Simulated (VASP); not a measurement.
Crystal: Li3TaO4.

```
Li Ta O
1.0
    -2.06480    2.06480    4.35898
     2.06480   -2.06480    4.35898
     2.06480    2.06480   -4.35898
Li Ta O
3 1 4
Direct
  0.50000 0.50000 0.00000
  0.25000 0.75000 0.50000
  0.75000 0.25000 0.50000
  0.00000 0.00000 0.00000
  0.00000 0.50000 0.50000
  0.77786 0.77786 0.00000
  0.50000 0.00000 0.50000
  0.22214 0.22214 0.00000
```

```yaml
Program: VASP 6.6.1
Task: relaxation of cell and atoms
Functional: LDA
Potentials_or_basis: VASP PAW LDA potentials, release 64 (Li_sv, Ta_pv, O)
Cutoff: 750 eV
k_mesh: 6 × 6 × 6
Occupations: gaussian, width 0.1 eV
Spin: no spin polarisation
```

At the start: pressure -11.2 GPa; volume 9.29 Å³/atom.

Q: Where does the relaxation end?

A: Over 12 steps the energy falls by 25.5 meV/atom and the volume is 8.48 Å³/atom (-8.7 %); space group I4/mmm (No. 139, to 0.1 Å) before and after.

Step by step:
```csv
step,energy change (eV),largest force (eV/Å),pressure (GPa),volume (Å³)
1,0.0000,0.4772,-11.15,74.34
2,-0.0153,2.3149,10.71,67.59
3,-0.1385,0.8456,-0.95,70.73
4,-0.1591,0.1582,0.36,69.20
5,-0.1663,0.1603,-0.19,69.71
6,-0.1754,0.1393,-0.23,69.46
7,-0.1962,0.0830,-0.25,68.67
8,-0.1953,0.0292,0.38,67.07
9,-0.2040,0.0635,0.00,67.96
10,-0.2041,0.0541,0.02,67.84
11,-0.2029,0.2022,-0.55,67.80
12,-0.2042,0.0061,-0.10,67.83
```

Final structure:
```
Li Ta O
1.0
    -2.02620    2.02620    4.13071
     2.02620   -2.02620    4.13071
     2.02620    2.02620   -4.13071
Li Ta O
3 1 4
Direct
  0.50000 0.50000 0.00000
  0.25000 0.75000 0.50000
  0.75000 0.25000 0.50000
  0.00000 0.00000 0.00000
  0.00000 0.50000 0.50000
  0.76794 0.76794 0.00000
  0.50000 0.00000 0.50000
  0.23206 0.23206 0.00000
```

Cost: the LDA cell relaxation behind this (8 atoms in its input) took 33 min of wall time on one MPI rank of virtual AMD Turin. The command was `mpirun -np 1 vasp_std > vasp.out`. The host was shared with other jobs, which can slow a run.
